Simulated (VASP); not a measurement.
A run of VASP 6.6.1 is set up as follows.

Contents of INCAR:

```
SYSTEM = W9C8
PREC = Accurate
ENCUT = 520
EDIFF = 1E-6
ISMEAR = 0
SIGMA = 0.15
LREAL = Auto
LASPH = .TRUE.
NELM = 60
ALGO = Normal
ISIF = 2
LWAVE = .FALSE.
LCHARG = .FALSE.
GGA = PS
IBRION = 2
NSW = 80
EDIFFG = -0.03
KPAR = 4
```

Contents of KPOINTS:

```
regular mesh
0
G
  4 4 1
  0 0 0
```

POSCAR

```
W9C8
1.0
    5.7996800000      0.0000000000      0.0000000000
   -2.8998400000      5.0226700000      0.0000000000
    0.0000000000      0.0000000000     15.2562950000
W C
9 8
Selective dynamics
Direct
    0.0000000000      0.0000000000      0.0655467000  F F F
    0.0000000000      0.0000000000      0.2515375000  T T T
    0.0000000000      0.5000000000      0.0655467000  F F F
    0.0000000000      0.5000000000      0.2515375000  T T T
    0.5000000000      0.0000000000      0.0655467000  F F F
    0.5000000000      0.0000000000      0.2515375000  T T T
    0.5000000000      0.5000000000      0.0655467000  F F F
    0.5000000000      0.5000000000      0.2515375000  T T T
    0.6407433000      0.3063207000      0.4677607000  T T T
    0.3333333000      0.1666667000      0.1585421000  T T T
    0.3333333000      0.1666667000      0.3445329000  T T T
    0.3333333000      0.6666667000      0.1585421000  T T T
    0.3333333000      0.6666667000      0.3445329000  T T T
    0.8333333000      0.1666667000      0.1585421000  T T T
    0.8333333000      0.1666667000      0.3445329000  T T T
    0.8333333000      0.6666667000      0.1585421000  T T T
    0.8333333000      0.6666667000      0.3445329000  T T T
```

Potentials or basis: VASP PAW PBE potentials, release 64 (W_sv, C).

Launch:

```bash
$ cat potpaw_PBE.64/W_sv/POTCAR potpaw_PBE.64/C/POTCAR > POTCAR
$ mpirun -np 4 vasp_std > vasp.out
```

(1) Predict the energy gained by relaxing.

(2) Estimate the band gap on the k mesh.

Results:

(1) 594.4 meV/atom.

(2) zero (bands 79 and 80 overlap by 0.63 eV).

Caveat: there is no dipole correction, which matters where the two faces differ; spin-orbit coupling is left out, which moves the levels of the heavy elements.

The PBEsol relaxation behind this (17 atoms in its input) took 75 min on 4 MPI ranks of Intel Xeon Platinum 8488C (Sapphire Rapids). The host was shared with other jobs.
